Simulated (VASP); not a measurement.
# SiMo11S24 (a cell with a defect) in VASP: single point with PBE

Aim: the single point of SiMo11S24 (a cell with a defect) with PBE.

Everything below comes from runs of VASP 6.6.1. Logs are shortened: lines on timing, memory, paths and dates and some standing lists are left out, and cuts for length are marked.

## 1. The cell of the first run

The cell holds a defect, 36 atoms: a = 9.507 Å, b = 6.338 Å, c = 12.324 Å, α = 90.00°, β = 90.00°, γ = 120.00°.

## 2. Single point, PBE

File INCAR:

```
PREC = Accurate
ENCUT = 520
EDIFF = 1E-6
ISMEAR = -1
SIGMA = 0.01
LREAL = Auto
LASPH = True
NELM = 80
ALGO = Normal
ISIF = 2
LWAVE = False
LCHARG = False
GGA = PE
NBANDS = 175
LUSENCCL = False
```

File KPOINTS:

```
regular mesh
0
Gamma
  3 4 2
```

File POSCAR:

```
SiMo11S24
1.0
    9.5070000000      0.0000000000      0.0000000000
   -3.1690000000      5.4888690092      0.0000000000
    0.0000000000      0.0000000000     12.3240000000
Si Mo S
1 11 24
Direct
    0.1145064353      0.3357591264      0.2500000000
    0.1087890954      0.8320752302      0.2500000000
    0.4505799176      0.3312794812      0.2500000000
    0.4517297928      0.8430257697      0.2500000000
    0.7711402784      0.3357513465      0.2500000000
    0.7705246213      0.8213601361      0.2500000000
    0.2220147729      0.1666607007      0.7500000000
    0.2219811403      0.6667055920      0.7500000000
    0.5554167748      0.1667180363      0.7500000000
    0.5554170345      0.6667294482      0.7500000000
    0.8887879508      0.1668024264      0.7500000000
    0.8888508091      0.6668354525      0.7500000000
    0.1108687084      0.3333431219      0.6233242359
    0.1111003218      0.8335223936      0.6231249440
    0.4442224904      0.3332550830      0.6232683914
    0.4441857758      0.8333434995      0.6232762178
    0.7777678354      0.3334825112      0.6232518057
    0.7776313934      0.8334846065      0.6232547436
    0.2213684788      0.1708081167      0.1277769062
    0.2209244505      0.6602736511      0.1281401959
    0.5555895342      0.1660388725      0.1197376087
    0.5524812745      0.6640690793      0.1224288312
    0.8949057878      0.1711199221      0.1300652782
    0.8890846372      0.6674077696      0.1227562646
    0.1108687084      0.3333431219      0.8766757641
    0.1111003218      0.8335223936      0.8768750560
    0.4442224904      0.3332550830      0.8767316086
    0.4441857758      0.8333434995      0.8767237822
    0.7777678354      0.3334825112      0.8767481943
    0.7776313934      0.8334846065      0.8767452564
    0.2213684788      0.1708081167      0.3722230938
    0.2209244505      0.6602736511      0.3718598041
    0.5555895342      0.1660388725      0.3802623913
    0.5524812745      0.6640690793      0.3775711688
    0.8949057878      0.1711199221      0.3699347218
    0.8890846372      0.6674077696      0.3772437354
```

Potentials or basis: VASP PAW PBE potentials, release 64 (Si, Mo_sv, S).

The run is started by

```
$ cat potpaw_PBE.64/Si/POTCAR potpaw_PBE.64/Mo_sv/POTCAR potpaw_PBE.64/S/POTCAR > POTCAR
$ mpirun -np 1 vasp_std > vasp.out
```

OUTCAR:

```text
PREC = Accurate
   ENCUT = 520
   EDIFF = 1E-6
   ISMEAR = -1
   LREAL = Auto
   LASPH = True
   NELM = 80
   ISIF = 2
   GGA = PE

 ion  position               nearest neighbor table
   1  0.115  0.336  0.250-  20 2.33  32 2.33  23 2.34  35 2.34  19 2.34  31 2.34   2 3.17   2 3.17
                             3 3.21   4 3.21   5 3.26   6 3.27
   2  0.109  0.832  0.250-  19 2.39  31 2.39  24 2.39  36 2.39  32 2.40  20 2.40   1 3.17   1 3.17
                             5 3.18   6 3.18   3 3.21   4 3.23
   3  0.451  0.331  0.250-  21 2.39  33 2.39  22 2.41  34 2.41  19 2.42  31 2.42   5 3.03   6 3.07
                             4 3.10   2 3.21   1 3.21   4 3.24
   4  0.452  0.843  0.250-  21 2.39  33 2.39  22 2.40  34 2.40  20 2.42  32 2.42   5 3.08   3 3.10
                             6 3.10   1 3.21   2 3.23   3 3.24
   5  0.771  0.336  0.250-  21 2.39  33 2.39  24 2.40  36 2.40  35 2.43  23 2.43   3 3.03   4 3.08
                             6 3.08   2 3.18   6 3.26   1 3.26
   6  0.771  0.821  0.250-  22 2.39  34 2.39  24 2.40  36 2.40  35 2.42  23 2.42   3 3.07   5 3.08
                             4 3.10   2 3.18   5 3.26   1 3.27
   7  0.222  0.167  0.750-  13 2.41  25 2.41  15 2.41  27 2.41  26 2.41  14 2.41  12 3.17  11 3.17
                             8 3.17   8 3.17   9 3.17  10 3.17
   8  0.222  0.667  0.750-  13 2.41  25 2.41  16 2.41  28 2.41  26 2.41  14 2.41  12 3.17  11 3.17
                             7 3.17   7 3.17   9 3.17  10 3.17
   9  0.555  0.167  0.750-  15 2.41  27 2.41  16 2.41  28 2.41  17 2.41  29 2.41  10 3.17  10 3.17
                            11 3.17   7 3.17   8 3.17  12 3.17
  10  0.555  0.667  0.750-  18 2.41  30 2.41  28 2.41  16 2.41  15 2.41  27 2.41   9 3.17   9 3.17
                            11 3.17   7 3.17  12 3.17   8 3.17
  11  0.889  0.167  0.750-  13 2.40  25 2.40  17 2.41  29 2.41  18 2.41  30 2.41   8 3.17   7 3.17
                            12 3.17  12 3.17   9 3.17  10 3.17
[... 24 lines left out ...]
  35  0.895  0.171  0.370-   1 2.34   6 2.42   5 2.43
  36  0.889  0.667  0.377-   2 2.39   5 2.40   6 2.40

  Warning from LATTYP: Monoclinic adjustment (A1->A3, A2->A1, A3->A2)!
  Warning from LATTYP: Got some problem with cell dimensions!
  Tried to take original basis but could not verify dimensions!
  LATTYP: Found a simple monoclinic cell.
 ALAT       =     6.3380000000
 B/A-ratio  =     1.9444619754
 C/A-ratio  =     1.3228756555
 COS(beta)  =    -0.1889822365

  Lattice vectors:

 A1 = (  -3.1690000000,   5.4888690092,   0.0000000000)
 A2 = (   0.0000000000,   0.0000000000, -12.3240000000)
 A3 = (  -6.3380000000,  -5.4888690092,   0.0000000000)

Analysis of symmetry for initial positions (statically):
=====================================================================
 Subroutine PRICEL returns:
 Original cell was already a primitive cell.

 Routine SETGRP: Setting up the symmetry group for a
 simple monoclinic supercell.

 Subroutine GETGRP returns: Found  2 space group operations
 (whereof  1 operations were pure point group operations)
 out of a pool of  4 trial point group operations.

The static configuration has the point symmetry C_1 .
 The point group associated with its full space group is C_1h.

Analysis of symmetry for dynamics (positions and initial velocities):
=====================================================================
 Subroutine PRICEL returns:
 Original cell was already a primitive cell.

 Routine SETGRP: Setting up the symmetry group for a
 simple monoclinic supercell.

 Subroutine GETGRP returns: Found  2 space group operations
 (whereof  1 operations were pure point group operations)
 out of a pool of  4 trial point group operations.

The dynamic configuration has the point symmetry C_1 .
 The point group associated with its full space group is C_1h.

 Subroutine INISYM returns: Found  2 space group operations
 (whereof  1 operations are pure point group operations),
 and found     1 'primitive' translations

----------------------------------------------------------------------------------------

                                     Primitive cell

  volume of cell :     643.0993

  direct lattice vectors                    reciprocal lattice vectors
     9.507000000  0.000000000  0.000000000     0.105185653  0.060728965 -0.000000000
    -3.169000000  5.488869009  0.000000000     0.000000000  0.182186895  0.000000000
     0.000000000  0.000000000 12.324000000     0.000000000 -0.000000000  0.081142486

  length of vectors
     9.507000000  6.338000000 12.324000000     0.121457930  0.182186895  0.081142486

  position of ions in fractional coordinates (direct lattice)
     0.114506435  0.335759126  0.250000000
     0.108789095  0.832075230  0.250000000
     0.450579918  0.331279481  0.250000000
     0.451729793  0.843025770  0.250000000
     0.771140278  0.335751346  0.250000000
     0.770524621  0.821360136  0.250000000
[... 28 lines left out ...]
     0.894905788  0.171119922  0.369934722
     0.889084637  0.667407770  0.377243735

  ion indices of the primitive-cell ions
   primitive index   ion index
                 1           1
                 2           2
                 3           3
                 4           4
                 5           5
                 6           6
[... 28 lines left out ...]
                35          35
                36          36

----------------------------------------------------------------------------------------

 KPOINTS: regular mesh

Automatic generation of k-mesh.
 Grid dimensions read from file:
 generate k-points for:    3    4    2

 Generating k-lattice:

  Cartesian coordinates                     Fractional coordinates (reciprocal lattice)
     0.035061884  0.020242988 -0.000000000     0.333333333 -0.000000000  0.000000000
     0.000000000  0.045546724  0.000000000     0.000000000  0.250000000  0.000000000
     0.000000000 -0.000000000  0.040571243     0.000000000  0.000000000  0.500000000

  Length of vectors
     0.040485977  0.045546724  0.040571243

  Shift w.r.t. Gamma in fractional coordinates (k-lattice)
     0.000000000  0.000000000  0.000000000

 Subroutine IBZKPT returns following result:
 ===========================================

 Found     14 irreducible k-points:

 Following reciprocal coordinates:
            Coordinates               Weight
  0.000000  0.000000  0.000000      1.000000
  0.333333  0.000000  0.000000      2.000000
  0.000000  0.250000  0.000000      2.000000
  0.333333  0.250000  0.000000      2.000000
 -0.333333  0.250000  0.000000      2.000000
  0.000000  0.500000  0.000000      1.000000
  0.333333  0.500000  0.000000      2.000000
  0.000000  0.000000  0.500000      1.000000
  0.333333  0.000000  0.500000      2.000000
  0.000000  0.250000  0.500000      2.000000
  0.333333  0.250000  0.500000      2.000000
 -0.333333  0.250000  0.500000      2.000000
  0.000000  0.500000  0.500000      1.000000
  0.333333  0.500000  0.500000      2.000000
   k-points           NKPTS =     14   k-points in BZ     NKDIM =     14   number of bands    NBANDS=    175
   number of dos      NEDOS =    301   number of ions     NIONS =     36
   total plane-waves  NPLWV = 331776
   dimension x,y,z NGX =    72 NGY =   48 NGZ =   96
   dimension x,y,z NGXF=   144 NGYF=   96 NGZF=  192
   ions per type =               1  11  24
   NGX,Y,Z   is equivalent  to a cutoff of  12.59, 12.59, 12.95 a.u.
   NGXF,Y,Z  is equivalent  to a cutoff of  25.18, 25.18, 25.90 a.u.
 SYSTEM =  unknown system
   PREC   = accura    normal or accurate (medium, high low for compatibility)
   ISTART =      0    job   : 0-new  1-cont  2-samecut
   ICHARG =      2    charge: 1-file 2-atom 10-const
   ISPIN  =      1    spin polarized calculation?
   LNONCOLLINEAR =      F non collinear calculations
   LSORBIT =      F    spin-orbit coupling
   LASPH  =      T    aspherical Exc in radial PAW
   ENCUT  =  520.0 eV  38.22 Ry    6.18 a.u.  17.68 11.78 22.91*2*pi/ulx,y,z
   NELM   =     80;   NELMIN=  2; NELMDL= -5     # of ELM steps
   EDIFF  = 0.1E-05   stopping-criterion for ELM
   LREAL  =      T    real-space projection
   EDIFFG = 0.1E-04   stopping-criterion for IOM
   NSW    =      0    number of steps for IOM
   IBRION =     -1    ionic relax: 0-MD 1-quasi-New 2-CG
   NFREE  =      0    steps in history (QN), initial steepest desc. (CG)
   ISIF   =      2    stress and relaxation
   ISYM   =      2    0-nonsym 1-usesym 2-fastsym
   POTIM  = 0.5000    time-step for ionic-motion
   TEBEG  =    0.0;   TEEND  =   0.0 temperature during run
   PSTRESS=    0.0 pullay stress
   NELECT =     302.0000    total number of electrons
   NUPDOWN=      -1.0000    fix difference up-down
   EMIN   =  10.00;   EMAX   =-10.00  energy-range for DOS
   EFERMI =   0.00;   METHOD = LEGACY
   ISMEAR =    -1;   SIGMA  =   0.01  broadening in eV -4-tet -1-fermi 0-gaus
   EFERMI_NEDOS =   21; number of points for ismear=-14 and -15
   IALGO  =     38    algorithm
   IMIX   =      4    mixing-type and parameters
     AMIX     =   0.40;   BMIX     =  1.00
     AMIX_MAG =   1.60;   BMIX_MAG =  1.00
  volume/ion in A,a.u.               =      17.86       120.55
  Fermi-wavevector in a.u.,A,eV,Ry     =   1.272480  2.404639 22.030643  1.619207
  Thomas-Fermi vector in A             =   2.405357
   LORBIT       =      0    0 simple, 1 ext, 2 COOP (PROOUT), +10 PAW based schemes
   GGA     = PE    functional components
   LHFCALC =     F    Hartree Fock is set to
   AEXX    =    0.0000 exact exchange contribution
   IVDW    =     0    specifies the selected vdW correction
   LEPSILON=     F    determine dielectric tensor
   LRPA    =     F    only Hartree local field effects (RPA)
 non-spin polarized calculation
  energy-cutoff  :      520.00
  volume of cell :      643.10
 maximum number of plane-waves:     17358
   NGX = 35   NGY = 23   NGZ = 45

 number of electron     301.9999984 magnetization

 Free energy of the ion-electron system (eV)
  ---------------------------------------------------
  ext. energy  EPLUGINS =         0.00000000
  ---------------------------------------------------
  free energy    TOTEN  =      -252.10344173 eV

  energy without entropy =     -252.09947256  energy(sigma->0) =     -252.10145715

 E-fermi :   7.1498     XC(G=0): -10.7395

 val. band max:        7.0917181065   @ k =   0.0000   0.0000   0.5000
 cond. band min:       7.1546741329   @ k =  -0.3333   0.2500   0.0000
 fundamental gap:      0.0629560264
 Fermi energy:         7.1498154016

 k-point     1 :       0.0000    0.0000    0.0000
  band No.  band energies     occupation
      1     -54.1539      2.00000
      2     -54.1413      2.00000
      3     -54.1289      2.00000
      4     -54.1130      2.00000
      5     -54.1101      2.00000
      6     -54.1040      2.00000
[... 2313 lines left out ...]
    162       8.9605      0.00000
    163       9.0051      0.00000
 [bands above 163 left out]

------------------------ aborting loop because EDIFF is reached ----------------------------------------

  FORCE on cell =-STRESS in cart. coord.  units (eV):
  Direction    XX          YY          ZZ          XY          YZ          ZX
  --------------------------------------------------------------------------------------
  -------------------------------------------------------------------------------------
  Total       11.8801306     13.5137446      9.5914162     -1.3200366      0.0000000      0.0000000
  in kB       29.5974126     33.6672962     23.8954531     -3.2886564      0.0000000      0.0000000
  external PRESSURE =      29.0533873 kB  Pullay stress =       0.0000000 kB

 VOLUME and BASIS-vectors are now :
 -----------------------------------------------------------------------------
  energy-cutoff  :      520.00
  volume of cell :      643.10
      direct lattice vectors                 reciprocal lattice vectors
     9.507000000  0.000000000  0.000000000     0.105185653  0.060728965 -0.000000000
    -3.169000000  5.488869009  0.000000000     0.000000000  0.182186895  0.000000000
     0.000000000  0.000000000 12.324000000     0.000000000 -0.000000000  0.081142486

 POSITION                                       TOTAL-FORCE (eV/Angst)
 -----------------------------------------------------------------------------------
      0.02459      1.84294      3.08100         0.005640      0.014568     -0.000000
     -1.60259      4.56715      3.08100        -0.021507     -0.007793     -0.000000
      3.23384      1.81835      3.08100         0.004733     -0.007759     -0.000000
      1.62305      4.62726      3.08100         0.009830      0.008292     -0.000000
      6.26723      1.84290      3.08100         0.002610      0.008982     -0.000000
      4.72249      4.50834      3.08100         0.006071     -0.005521     -0.000000
[... 28 lines left out ...]
      7.96559      0.93925      4.55908        -0.002776     -0.001767     -0.016276
      6.33751      3.66331      4.64915         0.001389      0.000405     -0.012573
 -----------------------------------------------------------------------------------
    total drift:                               -0.015715      0.007552     -0.000001

  FREE ENERGIE OF THE ION-ELECTRON SYSTEM (eV)
  ---------------------------------------------------
  free  energy   TOTEN  =      -252.1034417331 eV

  energy  without entropy=     -252.0994725640  energy(sigma->0) =     -252.10145715
```

Run time: 2.6 min. Hardware: 1 × NVIDIA H100 80GB with 1 thread of Intel Xeon 8481C, shared host; peak memory 2 GiB.

What came out:

| Property | Result |
| --- | --- |
| Free energy | -252.1034 eV |
| Pressure | 2.9 GPa |
| Largest force | 0.023 eV/Å |
| Band gap on the k mesh | zero (bands 151 and 152 overlap by 0.04 eV) |

Forces in eV/Å, atoms in the order of the input:
```
Si   0.006  0.015  0.000
Mo  -0.022 -0.008  0.000
Mo   0.005 -0.008  0.000
Mo   0.010  0.008  0.000
Mo   0.003  0.009  0.000
Mo   0.006 -0.006  0.000
Mo   0.000  0.001  0.000
Mo   0.001 -0.001  0.000
Mo  -0.002 -0.001  0.000
Mo  -0.001 -0.001  0.000
Mo   0.002  0.001  0.000
Mo   0.001  0.000  0.000
S    0.000  0.000  0.014
S    0.000  0.001  0.013
S   -0.001 -0.001  0.012
S   -0.001 -0.001  0.013
S    0.000  0.000  0.012
S   -0.001  0.000  0.013
S    0.003  0.002  0.018
S    0.000 -0.009  0.014
S   -0.005 -0.004  0.015
S    0.000  0.007  0.009
S   -0.003 -0.002  0.016
S    0.001  0.000  0.013
S    0.000  0.000 -0.014
S    0.000  0.001 -0.013
S   -0.001 -0.001 -0.012
S   -0.001 -0.001 -0.013
S    0.000  0.000 -0.012
S   -0.001  0.000 -0.013
S    0.003  0.002 -0.018
S    0.000 -0.009 -0.014
S   -0.005 -0.004 -0.015
S    0.000  0.007 -0.009
S   -0.003 -0.002 -0.016
S    0.001  0.000 -0.013
```

The gap in the log of VASP goes by the Fermi energy; the results here count the filled bands.